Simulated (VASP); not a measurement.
# TiAl3 in VASP: a series of runs, part 2 of 2

VASP 6.6.1.

**3. Single point, PBE**

This run uses another cell than the first one, of 16.39 Å³/atom.

File INCAR:

```
  ALGO = Fast
  EDIFF = 1E-6
  ENCUT = 520
  GGA = PE
  ISIF = 2
  ISMEAR = 0
  ISYM = 0
  LASPH = T
  LCHARG = T
  LELF = T
  LREAL = Auto
  LVHAR = T
  LWAVE = F
  NBANDS = 68
  NELM = 100
  PREC = Accurate
  SIGMA = 0.1
```

File KPOINTS:

```
Automatic mesh
0
Gamma
  2 2 2
  0.5 0.5 0.5
```

File POSCAR:

```
TiAl3
1.0
   -6.1601184008     -1.9880957536     -3.9260922299
    2.0985440396     -6.0997168384      3.9260547073
   -2.0985948565      6.0997843172      3.9261676457
Al Ti
15 5
Direct
    0.1905886935      0.3936262870      0.7915200952
    0.0020192932      1.0074103549      0.0013986844
    0.4067775400      0.7947568527      0.5970142433
    0.5962405743      0.1945835465      0.4029036019
    0.4067396317      0.3083900602      0.1106527289
    0.1905891405      0.8977258975      0.2955921196
    1.0020136261      0.4992435285      0.4932704469
    0.5962183648      0.6919786105      0.9003179775
    0.7006376015      0.6453000780      0.5540152645
    0.5027583159      0.2483697982      0.7530148246
    0.3020325760      0.8540206642      0.9466355427
    0.4997057522      0.7478780269      0.2505077580
    0.0966941741      0.9506700765      0.6445983738
    0.7009843388      0.1501716664      0.0494471021
    0.9020015031      0.5451975455      0.8554687602
    0.8037589238      0.6011730700      0.2039446683
    0.8038157101      0.0984866026      0.7012388209
    0.8934280506      0.0518583798      0.3401952215
    0.1054123017      0.4500113411      0.1540629562
    0.3000484445      0.3441973419      0.4545230333
```

Potentials or basis: VASP PAW PBE potentials, release 64 (Al, Ti_sv).

Started as:

```sh
$ cat potpaw_PBE.64/Al/POTCAR potpaw_PBE.64/Ti_sv/POTCAR > POTCAR
$ mpirun -np 1 vasp_std > vasp.out
```

OUTCAR:

```text
EDIFF = 1E-6
   ENCUT = 520
   GGA = PE
   ISIF = 2
   ISMEAR = 0
   ISYM = 0
   LASPH = T
   LREAL = Auto
   NELM = 100
   PREC = Accurate

 ion  position               nearest neighbor table
   1  0.191  0.394  0.792-  20 2.77  13 2.79  15 2.79  17 2.81  18 2.84  19 2.84  11 2.87   8 2.88
                             7 2.90  10 2.90  12 2.90   5 2.98
   2  0.002  0.007  0.001-  19 2.76  18 2.79  14 2.82  13 2.84  20 2.84   9 2.85  17 2.85  11 2.86
                             5 2.88   6 2.90  15 2.92   8 2.95
   3  0.407  0.795  0.597-  12 2.77   9 2.79  19 2.81  11 2.83  20 2.83  10 2.84  14 2.85  17 2.85
                             7 2.88   8 2.91  13 2.94   6 2.98
   4  0.596  0.195  0.403-  10 2.79  12 2.80  18 2.81  20 2.82   9 2.82  11 2.85  15 2.87   6 2.88
                            14 2.88  17 2.90   5 2.91   7 2.94
   5  0.407  0.308  0.111-  12 2.77   9 2.79  19 2.81  11 2.83  20 2.83  10 2.84  14 2.85  16 2.85
                             2 2.88   4 2.91  13 2.94   1 2.98
   6  0.191  0.898  0.296-  20 2.77  13 2.79  15 2.79  16 2.81  18 2.84  19 2.84  11 2.87   4 2.88
                             2 2.90  10 2.90  12 2.90   3 2.98
   7  0.002  0.499  0.493-  19 2.76  18 2.79  14 2.82  13 2.84  20 2.84   9 2.85  16 2.85  11 2.86
                             3 2.88   1 2.90  15 2.92   4 2.94
   8  0.596  0.692  0.900-  10 2.79  12 2.80  18 2.81  20 2.82   9 2.82  11 2.85  15 2.87   1 2.88
[... 460 lines left out ...]
     64       9.7267      0.00000
 [bands above 64 left out]

------------------------ aborting loop because EDIFF is reached ----------------------------------------

  FORCE on cell =-STRESS in cart. coord.  units (eV):
  Direction    XX          YY          ZZ          XY          YZ          ZX
  --------------------------------------------------------------------------------------
  -------------------------------------------------------------------------------------
  Total        0.3597926      0.1442201     -0.1216340     -0.0417174     -0.0065547      0.0053505
  in kB        1.7584925      0.7048783     -0.5944884     -0.2038946     -0.0320363      0.0261504
  external PRESSURE =       0.6229608 kB  Pullay stress =       0.0000000 kB

 VOLUME and BASIS-vectors are now :
 -----------------------------------------------------------------------------
  energy-cutoff  :      520.00
  volume of cell :      327.81
      direct lattice vectors                 reciprocal lattice vectors
    -6.160118401 -1.988095754 -3.926092230    -0.146110815 -0.050268234 -0.000000514
     2.098544040 -6.099716838  3.926054707    -0.049244119 -0.098913781  0.127353013
    -2.098594857  6.099784317  3.926167646    -0.096865306  0.048643667  0.127351436

 POSITION                                       TOTAL-FORCE (eV/Angst)
 -----------------------------------------------------------------------------------
     -2.00909      2.04818      3.90477        -0.006249      0.002189      0.004213
      0.00018     -0.04068      0.02666         0.000320      0.002897     -0.006166
     -2.09086     -2.01485      3.86719        -0.001939     -0.001513      0.002759
     -4.11010      0.08534      0.00492        -0.001824     -0.003361      0.000633
     -2.09061     -2.01477      0.04830        -0.005421     -0.003022     -0.005321
      0.08954     -4.05174      3.93679        -0.005858      0.002970     -0.002135
[... 12 lines left out ...]
     -0.02830     -2.01476      1.95779        -0.003818      0.006313      0.006662
     -2.07988      0.07646      1.95785         0.011235      0.001940     -0.007119
 -----------------------------------------------------------------------------------
    total drift:                                0.033567     -0.000256      0.004675

  FREE ENERGIE OF THE ION-ELECTRON SYSTEM (eV)
  ---------------------------------------------------
  free  energy   TOTEN  =       -99.9051179434 eV

  energy  without entropy=      -99.8371171478  energy(sigma->0) =      -99.87111755
```

OSZICAR:

```text
N       E                     dE             d eps       ncg     rms          rms(c)
DAV:   1     0.968915869931E+03    0.96892E+03   -0.45409E+04   560   0.148E+03
DAV:   2     0.269864182925E+02   -0.94193E+03   -0.91724E+03   544   0.436E+02
DAV:   3    -0.916865108296E+02   -0.11867E+03   -0.11510E+03   808   0.134E+02
[... 37 lines left out ...]
RMM:  41    -0.999051132840E+02   -0.14772E-05   -0.16346E-05   783   0.127E-02    0.180E-03
RMM:  42    -0.999051151538E+02   -0.18698E-05   -0.16592E-05   844   0.141E-02    0.824E-03
RMM:  43    -0.999051163309E+02   -0.11771E-05   -0.10509E-05   714   0.113E-02    0.112E-02
RMM:  44    -0.999051175993E+02   -0.12684E-05   -0.97237E-06   764   0.113E-02    0.156E-02
RMM:  45    -0.999051179434E+02   -0.34415E-06   -0.59487E-06   666   0.897E-03
   1 F= -.99905118E+02 E0= -.99871118E+02  d E =-.680008E-01
```

stdout:

```text
POSCAR found type information on POSCAR AlTi
 POSCAR found :  2 types and      20 ions
 scaLAPACK will be used
 LDA part: xc-table for (Slater+PW92), standard interpolation
 POSCAR, INCAR and KPOINTS ok, starting setup
 FFT: planning ... GRIDC
 FFT: planning ... GRID_SOFT
 FFT: planning ... GRID
 WAVECAR not read
 entering main loop
WARNING in EDDRMM: call to ZHEGV failed, returncode =   6  3      7
```

Wall time 6.8 min (1 thread of Intel Xeon 6975P-C (Granite Rapids), shared host); peak memory 0.42 GiB.

What came out:

```yaml
Free_energy: -99.9051 eV
Pressure: 0.1 GPa
Largest_force: 0.013 eV/Å
Band_gap_on_the_k_mesh: zero (an odd number of electrons rules out a gap without spin polarisation)
```

Forces on the atoms (eV/Å):
```
Al  -0.006  0.002  0.004
Al   0.000  0.003 -0.006
Al  -0.002 -0.002  0.003
Al  -0.002 -0.003  0.001
Al  -0.005 -0.003 -0.005
Al  -0.006  0.003 -0.002
Al   0.002  0.002  0.005
Al  -0.003 -0.005  0.000
Al   0.000 -0.002  0.001
Al  -0.006  0.002  0.000
Al   0.003  0.000  0.001
Al   0.003  0.001  0.000
Al   0.000 -0.001  0.001
Al   0.003  0.004 -0.002
Al   0.000 -0.005  0.002
Ti   0.006  0.004  0.005
Ti   0.007  0.002 -0.004
Ti  -0.001 -0.010 -0.003
Ti  -0.004  0.006  0.007
Ti   0.011  0.002 -0.007
```

Caveat: the k points lie up to 0.53 Å⁻¹ apart, too coarse for converged energies and pressures of a metal.

**4. Relaxation of cell and atoms, PBE**

This run uses another cell than the first one, of 15.94 Å³/atom.

File INCAR:

```
SYSTEM = TiAl3
  PREC = Accurate
  ENCUT = 600
  EDIFF = 1E-6
  ISMEAR = 0
  SIGMA = 0.1
  LREAL = Auto
  LASPH = .TRUE.
  NELM = 100
  ALGO = Fast
  ISIF = 3
  LWAVE = .FALSE.
  LCHARG = .FALSE.
  GGA = PE
  IBRION = 2
  NSW = 70
  EDIFFG = -0.04
  ISYM = 0
```

KPOINTS is that of step 3.

File POSCAR:

```
TiAl3
1.0
   -5.7680202880     -1.9226734293     -4.3114047966
    1.9226734293     -5.7680202880      4.3114047966
   -1.9226734293      5.7680202880      4.3114047966
Al Ti
15 5
Direct
    0.1951913143      0.4011981088      0.7960921251
    0.8028669177      0.6020516899      0.2009203278
    0.4003801301      0.2986786086      0.1032662643
    0.2016188266      0.9003922214      0.2972046286
    0.9984350446      0.4971208990      0.4952318323
    0.5989818389      0.6975976131      0.8996240505
    0.8047952490      0.1004730835      0.7059607009
    0.5000650130      0.2499380521      0.7476517745
    0.3007810035      0.8514520496      0.9523903634
    0.9023480781      0.0473926361      0.3533434330
    0.1044300355      0.4521640697      0.1498837172
    0.4999940979      0.7560306801      0.2513154843
    0.3021009341      0.3585336133      0.4506627736
    0.0977646527      0.9518252954      0.6511417780
    0.9031371005      0.5538106588      0.8502590363
    0.9993373088      0.9999425351      0.0023307675
    0.3990015859      0.7987275922      0.5987275669
    0.6005593295      0.2007782667      0.3961207319
    0.6971396772      0.6476506765      0.5497057618
    0.6983282985      0.1536670926      0.0521721239
```

Started as:

```sh
$ cat potpaw_PBE.64/Al/POTCAR potpaw_PBE.64/Ti_sv/POTCAR > POTCAR
$ mpirun -np 1 vasp_std > vasp.out
```

Run time: 55 min. Hardware: 1 thread of Intel Xeon 6975P-C (Granite Rapids), shared host; peak memory 0.56 GiB.

It converged, with:

```
Free energy                           : -100.3290 eV
Relaxed volume                        : 16.27 Å³/atom
Relaxed cell                          : a = 7.536 Å, b = 7.513 Å, c = 7.514 Å, α = 115.00°, β = 107.69°, γ = 105.78°
Space group after relaxing (to 0.1 Å) : Cm (No. 8)
Energy gained by relaxing             : 50.2 meV/atom
Ionic steps                           : 12
Pressure after relaxing               : 0.0 GPa
Largest force after relaxing          : 0.035 eV/Å
Band gap on the k mesh                : zero (an odd number of electrons rules out a gap without spin polarisation)
```

Forces on the atoms (eV/Å):
```
Al  -0.007 -0.008 -0.001
Al   0.017  0.016  0.000
Al   0.005 -0.006 -0.003
Al   0.004 -0.004 -0.006
Al   0.010  0.005 -0.001
Al  -0.006  0.016  0.001
Al  -0.002 -0.007  0.000
Al   0.002  0.003 -0.027
Al   0.009  0.015  0.000
Al  -0.009 -0.003 -0.003
Al   0.002 -0.015  0.009
Al  -0.002  0.010  0.032
Al   0.007  0.023  0.004
Al   0.002 -0.005 -0.002
Al  -0.009 -0.001 -0.002
Ti  -0.003 -0.003 -0.004
Ti  -0.011  0.009  0.000
Ti  -0.029 -0.020  0.001
Ti   0.012 -0.012 -0.012
Ti   0.008 -0.014  0.017
```

Stress tensor (GPa, compression positive):
```
0.00 0.09 0.00
0.09 0.05 0.00
0.00 0.00 0.06
```

Step by step:
| step | energy change (eV) | largest force (eV/Å) | pressure (GPa) | volume (Å³) |
| --- | --- | --- | --- | --- |
| 1 | 0.0000 | 1.1969 | 2.86 | 318.76 |
| 2 | -0.6626 | 0.5464 | -1.58 | 331.79 |
| 3 | -0.7065 | 0.4487 | -2.95 | 336.30 |
| 4 | -0.9324 | 0.2862 | 0.00 | 325.23 |
| 5 | -0.9354 | 0.2924 | 0.42 | 323.93 |
| 6 | -0.9671 | 0.2391 | 0.17 | 324.71 |
| 7 | -0.9850 | 0.1844 | -0.14 | 325.77 |
| 8 | -0.9958 | 0.1293 | 0.09 | 325.09 |
| 9 | -0.9984 | 0.0894 | 0.29 | 324.57 |
| 10 | -1.0029 | 0.0540 | -0.23 | 326.31 |
| 11 | -1.0029 | 0.0519 | -0.19 | 326.21 |
| 12 | -1.0049 | 0.0352 | 0.04 | 325.50 |

Final structure:
```xyz
20
Lattice="-6.0140 -2.0801 -4.0372 1.9363 -6.0331 4.0370 -1.9367 6.0339 4.0371" Properties=species:S:1:pos:R:3 pbc="T T T"
Al   -2.0238    1.9603    4.0404
Al   -3.9322   -4.0743    0.0024
Al   -1.9952   -1.9745    0.0045
Al   -0.0120   -3.9939    4.0413
Al   -0.0116   -0.0537    4.0396
Al   -4.0002   -0.1036    4.0384
Al   -5.9946    1.9760    0.0044
Al   -3.9673    1.9801    2.0281
Al   -2.0276   -0.0609    6.0310
Al   -6.0089   -0.0906   -1.9492
Al   -0.0175   -2.0026    2.0358
Al   -2.0303   -4.0550    2.0145
Al   -2.0284   -0.0634    2.0489
Al   -0.0189   -2.0042    6.0451
Al   -6.0099   -0.0916    1.9557
Ti    1.8840   -5.9629    4.0417
Ti   -2.0533   -2.1544    4.0395
Ti   -3.9308    0.0718    0.0034
Ti   -4.0157   -2.0803    1.9755
Ti   -4.0130   -2.0771   -1.9696
```

Levels at points of the mesh, in eV from the Fermi level:
| k point | band 49 | band 50 | band 51 | band 52 | band 53 | band 54 | band 55 | band 56 |
| --- | --- | --- | --- | --- | --- | --- | --- | --- |
| (0.25, 0.25, 0.25) | -0.57 | -0.49 | -0.42 | -0.06 | -0.01 | 0.22 | 0.38 | 0.49 |

Caveat: the k points lie up to 0.52 Å⁻¹ apart in the final cell, too coarse for converged energies and pressures of a metal.

**5. Summary**

```csv
task,cell,cutoff (eV),gap on the mesh (eV),pressure (GPa),largest force (eV/Å)
single point,"a = 7.536, b = 7.514, c = 7.516 Å, angles 114.8, 107.8, 105.9°, 20 atoms, atomic positions A",520,none,0.0,0.02
single point,"a = 7.571, b = 7.551, c = 7.552 Å, angles 117.3, 104.8, 106.5°, 20 atoms, atomic positions B",520,none,0.1,0.01
relaxation of cell and atoms,"relaxed from a = 7.454 Å, angles 109.3, 109.5, 109.5°, 20 atoms, atomic positions C",600,none,0.0,0.04
```

Alike in all rows: level PBE; potentials or basis VASP PAW PBE potentials, release 64 (Al, Ti_sv); no spin polarisation; k mesh 2 × 2 × 2, shifted; smearing gaussian 0.1 eV.

Caveats: all runs use coarse meshes.

Absolute energies hang on the potentials; compare differences alone.
